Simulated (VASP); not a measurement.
# Ba2Br (P4/nmm) in VASP: single point with PBE

Aim: the single point of Ba2Br with PBE.

All numbers are computed with VASP 6.6.1; they aren't measurements. Logs are shortened: lines on timing, memory, paths and dates and some standing lists are left out, and cuts for length are marked.

### 1 The cell of the first run

Symmetry: P4/nmm, No. 129, tetragonal system. Conventional cell: a = 5.030 Å, b = 5.030 Å, c = 7.675 Å, α = 90.00°, β = 90.00°, γ = 90.00°. Ba (site symmetry -4m2) has 8 Ba at 3.26 to 3.56 Å and 4 Br at 3.41 Å within 4.3 Å. Within 4.4 Å of Ba (site symmetry 4mm) lie 4 Ba at 3.26 Å and 6 Br at 3.30 to 4.37 Å. Br (site symmetry 4mm) has 10 Ba at 3.30 to 4.37 Å within 4.4 Å.

### 2 Single point, PBE

Input file INCAR:

```
PREC = Accurate
ENCUT = 520
EDIFF = 1E-7
ISMEAR = 0
SIGMA = 0.1
LREAL = False
LASPH = True
NELM = 60
ALGO = Normal
ISIF = 2
LWAVE = False
LCHARG = False
GGA = PE
NBANDS = 36
```

Input file KPOINTS:

```
regular mesh
0
Gamma
  4 4 4
```

Input file POSCAR:

```
Ba2Br
1.0
    5.0303194521      0.0000000000      0.0000000000
    0.0000000000      5.0303194521      0.0000000000
    0.0000000000      0.0000000000      7.6752694846
Ba Br
4 2
Direct
    0.0000000000      0.0000000000      0.0000000000
    0.5000000000      0.5000000000      0.0000000000
    0.0000000000      0.5000000000      0.2700000000
    0.5000000000      0.0000000000      0.7300000000
    0.0000000000      0.5000000000      0.7000000000
    0.5000000000      0.0000000000      0.3000000000
```

Potentials or basis: VASP PAW PBE potentials, release 64 (Ba_sv, Br).

On the command line:

```console
$ cat potpaw_PBE.64/Ba_sv/POTCAR potpaw_PBE.64/Br/POTCAR > POTCAR
$ mpirun -np 1 vasp_std > vasp.out
```

OUTCAR:

```text
PREC = Accurate
   ENCUT = 520
   EDIFF = 1E-7
   ISMEAR = 0
   LREAL = False
   LASPH = True
   NELM = 60
   ISIF = 2
   GGA = PE

 ion  position               nearest neighbor table
   1  0.000  0.000  0.000-   3 3.26   4 3.26   3 3.26   4 3.26   5 3.41   5 3.41   6 3.41   6 3.41
                             2 3.56   2 3.56   2 3.56   2 3.56
   2  0.500  0.500  0.000-   3 3.26   4 3.26   4 3.26   3 3.26   5 3.41   6 3.41   6 3.41   5 3.41
                             1 3.56   1 3.56   1 3.56   1 3.56
   3  0.000  0.500  0.270-   1 3.26   2 3.26   1 3.26   2 3.26   5 3.30   6 3.56   6 3.56   6 3.56
                             6 3.56
   4  0.500  0.000  0.730-   1 3.26   2 3.26   2 3.26   1 3.26   6 3.30   5 3.56   5 3.56   5 3.56
                             5 3.56
   5  0.000  0.500  0.700-   3 3.30   2 3.41   1 3.41   1 3.41   2 3.41   4 3.56   4 3.56   4 3.56
                             4 3.56
   6  0.500  0.000  0.300-   4 3.30   2 3.41   1 3.41   2 3.41   1 3.41   3 3.56   3 3.56   3 3.56
                             3 3.56

  LATTYP: Found a simple tetragonal cell.
 ALAT       =     5.0303194521
 C/A-ratio  =     1.5258016032

  Lattice vectors:

 A1 = (   5.0303194521,   0.0000000000,   0.0000000000)
 A2 = (   0.0000000000,   5.0303194521,   0.0000000000)
 A3 = (   0.0000000000,   0.0000000000,   7.6752694846)

Analysis of symmetry for initial positions (statically):
=====================================================================
 Subroutine PRICEL returns:
 Original cell was already a primitive cell.

 Routine SETGRP: Setting up the symmetry group for a
 simple tetragonal supercell.

 Subroutine GETGRP returns: Found 16 space group operations
 (whereof  8 operations were pure point group operations)
 out of a pool of 16 trial point group operations.

The static configuration has the point symmetry D_2d.
 The point group associated with its full space group is D_4h.

Analysis of symmetry for dynamics (positions and initial velocities):
=====================================================================
 Subroutine PRICEL returns:
 Original cell was already a primitive cell.

 Routine SETGRP: Setting up the symmetry group for a
 simple tetragonal supercell.

 Subroutine GETGRP returns: Found 16 space group operations
 (whereof  8 operations were pure point group operations)
 out of a pool of 16 trial point group operations.

The dynamic configuration has the point symmetry D_2d.
 The point group associated with its full space group is D_4h.

 Subroutine INISYM returns: Found 16 space group operations
 (whereof  8 operations are pure point group operations),
 and found     1 'primitive' translations

[... 100 lines left out ...]
   NFREE  =      0    steps in history (QN), initial steepest desc. (CG)
   ISIF   =      2    stress and relaxation
   ISYM   =      2    0-nonsym 1-usesym 2-fastsym
   POTIM  = 0.5000    time-step for ionic-motion
   TEBEG  =    0.0;   TEEND  =   0.0 temperature during run
   PSTRESS=    0.0 pullay stress
   NELECT =      54.0000    total number of electrons
   NUPDOWN=      -1.0000    fix difference up-down
   EMIN   =  10.00;   EMAX   =-10.00  energy-range for DOS
   EFERMI =   0.00;   METHOD = LEGACY
   ISMEAR =     0;   SIGMA  =   0.10  broadening in eV -4-tet -1-fermi 0-gaus
   EFERMI_NEDOS =   21; number of points for ismear=-14 and -15
   IALGO  =     38    algorithm
   IMIX   =      4    mixing-type and parameters
     AMIX     =   0.40;   BMIX     =  1.00
     AMIX_MAG =   1.60;   BMIX_MAG =  1.00
  volume/ion in A,a.u.               =      32.37       218.44
  Fermi-wavevector in a.u.,A,eV,Ry     =   1.068508  2.019188 15.533902  1.141710
  Thomas-Fermi vector in A             =   2.204158
   LORBIT       =      0    0 simple, 1 ext, 2 COOP (PROOUT), +10 PAW based schemes
   GGA     = PE    functional components
   LHFCALC =     F    Hartree Fock is set to
   AEXX    =    0.0000 exact exchange contribution
   IVDW    =     0    specifies the selected vdW correction
   LEPSILON=     F    determine dielectric tensor
   LRPA    =     F    only Hartree local field effects (RPA)
 non-spin polarized calculation
 Gauss-broadening in eV      SIGMA  =   0.10
  energy-cutoff  :      520.00
  volume of cell :      194.22
 maximum number of plane-waves:      5256
 NGX is ok and might be reduce to    40

 number of electron      53.9999996 magnetization

 Free energy of the ion-electron system (eV)
  ---------------------------------------------------
  ext. energy  EPLUGINS =         0.00000000
  ---------------------------------------------------
  free energy    TOTEN  =       -11.48716589 eV

  energy without entropy =      -11.46106862  energy(sigma->0) =      -11.47411726

 E-fermi :   4.9322     XC(G=0):  -9.2635

 val. band max:        4.9088847345   @ k =   0.2500   0.0000   0.2500
 cond. band min:       4.9650054785   @ k =   0.2500   0.2500   0.0000
 fundamental gap:      0.0561207440
 Fermi energy:         4.9321688815

 k-point     1 :       0.0000    0.0000    0.0000
  band No.  band energies     occupation
      1     -24.5903      2.00000
      2     -24.3112      2.00000
      3     -23.6255      2.00000
      4     -23.5204      2.00000
      5     -12.5097      2.00000
      6     -12.3926      2.00000
[... 691 lines left out ...]
     35       7.3970      0.00000
     36       7.3998      0.00000

------------------------ aborting loop because EDIFF is reached ----------------------------------------

  FORCE on cell =-STRESS in cart. coord.  units (eV):
  Direction    XX          YY          ZZ          XY          YZ          ZX
  --------------------------------------------------------------------------------------
  -------------------------------------------------------------------------------------
  Total        7.8247055      7.8247055     10.6298600      0.0000000      0.0000000      0.0000000
  in kB       64.5496395     64.5496395     87.6906646      0.0000000      0.0000000      0.0000000
  external PRESSURE =      72.2633145 kB  Pullay stress =       0.0000000 kB

 VOLUME and BASIS-vectors are now :
 -----------------------------------------------------------------------------
  energy-cutoff  :      520.00
  volume of cell :      194.22
      direct lattice vectors                 reciprocal lattice vectors
     5.030319452  0.000000000  0.000000000     0.198794532  0.000000000  0.000000000
     0.000000000  5.030319452  0.000000000     0.000000000  0.198794532  0.000000000
     0.000000000  0.000000000  7.675269485     0.000000000  0.000000000  0.130288585

 POSITION                                       TOTAL-FORCE (eV/Angst)
 -----------------------------------------------------------------------------------
      0.00000      0.00000      0.00000         0.000000     -0.000000      0.000000
      2.51516      2.51516      0.00000         0.000000      0.000000      0.000000
      0.00000      2.51516      2.07232         0.000000      0.000000      2.224172
      2.51516      0.00000      5.60295        -0.000000      0.000000     -2.224172
      0.00000      2.51516      5.37269         0.000000      0.000000     -0.050697
      2.51516      0.00000      2.30258         0.000000      0.000000      0.050697
 -----------------------------------------------------------------------------------
    total drift:                                0.000000     -0.000000     -0.000000

  FREE ENERGIE OF THE ION-ELECTRON SYSTEM (eV)
  ---------------------------------------------------
  free  energy   TOTEN  =       -11.4871658888 eV

  energy  without entropy=      -11.4610686240  energy(sigma->0) =      -11.47411726
```

OSZICAR:

```text
N       E                     dE             d eps       ncg     rms          rms(c)
DAV:   1     0.406724920496E+03    0.40672E+03   -0.24514E+04  1296   0.133E+03
DAV:   2     0.127275351777E+02   -0.39400E+03   -0.38569E+03  1840   0.259E+02
DAV:   3    -0.136993323027E+02   -0.26427E+02   -0.26054E+02  1720   0.672E+01
DAV:   4    -0.145429876341E+02   -0.84366E+00   -0.83214E+00  2040   0.104E+01
DAV:   5    -0.145541109896E+02   -0.11123E-01   -0.11064E-01  1624   0.128E+00    0.137E+01
DAV:   6    -0.116606506902E+02    0.28935E+01   -0.77872E+00  1560   0.110E+01    0.716E+00
DAV:   7    -0.115240605357E+02    0.13659E+00   -0.21858E+00  1668   0.500E+00    0.386E+00
DAV:   8    -0.114978734755E+02    0.26187E-01   -0.47977E-01  1564   0.291E+00    0.124E+00
DAV:   9    -0.114868200685E+02    0.11053E-01   -0.13331E-01  1540   0.143E+00    0.280E-01
DAV:  10    -0.114868031670E+02    0.16902E-04   -0.68988E-03  1556   0.373E-01    0.101E-01
DAV:  11    -0.114871279436E+02   -0.32478E-03   -0.89010E-04  1652   0.148E-01    0.486E-02
DAV:  12    -0.114871461029E+02   -0.18159E-04   -0.16753E-04  1724   0.536E-02    0.218E-02
DAV:  13    -0.114871646599E+02   -0.18557E-04   -0.37139E-05  1628   0.328E-02    0.108E-02
DAV:  14    -0.114871658984E+02   -0.12385E-05   -0.75052E-06  1824   0.122E-02    0.272E-03
DAV:  15    -0.114871658888E+02    0.95438E-08   -0.92418E-07  1524   0.505E-03
   1 F= -.11487166E+02 E0= -.11474117E+02  d E =-.260973E-01
```

Wall time 72 s (1 thread of Intel Xeon 6975P-C (Granite Rapids), shared host); peak memory 0.35 GiB.

What came out:

| Item | Value |
| --- | --- |
| Free energy | -11.4872 eV |
| Pressure | 7.2 GPa |
| Largest force | 2.224 eV/Å |
| Band gap on the k mesh | zero (bands 27 and 28 overlap by 1.68 eV) |

Forces in eV/Å, atoms in the order of the input:
```
Ba   0.000  0.000  0.000
Ba   0.000  0.000  0.000
Ba   0.000  0.000  2.224
Ba   0.000  0.000 -2.224
Br   0.000  0.000 -0.051
Br   0.000  0.000  0.051
```

Caveat: the cell stands under pressure; spin-orbit coupling is left out, which moves the levels of the heavy elements; forces of over 1 eV/Å act on the atoms, so gaps and moduli don't describe the material at rest.

The gap in the log of VASP goes by the Fermi energy; the results here count the filled bands.